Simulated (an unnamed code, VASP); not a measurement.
## Two plane-wave programs on LaScF2

```
CELL_PARAMETERS angstrom
4.59602 0.00000 0.00000
0.00000 4.59602 0.00000
0.00000 0.00000 7.16978
ATOMIC_POSITIONS crystal
La 0.00000 0.00000 0.50000
Sc 0.50000 0.50000 0.50000
F 0.50000 0.50000 0.23179
F 0.50000 0.50000 0.76821
```

Alike in both runs: functional PBE; k mesh 4 × 4 × 4; occupations gaussian, width 0.1 eV; no spin polarisation.

The unnamed code relaxed the structure, and its values are those at the end. VASP's run is a single point on that final structure, the one shown.

```csv
,VASP,unnamed code
version,VASP 6.6.1,unnamed code
potentials or method,"VASP PAW PBE potentials, release 64 (La, Sc_sv, F)","scalar-relativistic, plane waves, PAW"
plane-wave cutoff (eV),600,420
valence electrons in the cell,36,36
```

```tsv
	VASP	unnamed code	unnamed code less VASP
gap on the k mesh at the Fermi level (eV)	none	none	-
pressure (GPa)	0.3	0.2	-0.10
rms of the force components (eV/Å)	0.050	0.013	-0.0375
```

A gap of «none» marks a metal or a gap that the smearing closes. The functional is the same, so the differences come from potentials, cutoffs and numerics.

Neither program's run includes spin-orbit coupling.

Cost of the runs:

- unnamed code: 156 s of wall time on 1 thread of an Intel Xeon at 2.5 GHz (Skylake/Cascade Lake), started by `dft run input.yaml --threads 1 --pin off --max-ram 2560MiB --backend cpu --events-out ev --progress --plain --runs-dir out`.

Each run was timed once on a shared host, so it is rough. The unnamed code's time covers its whole relaxation, of 18 steps. The unnamed code was a development build.
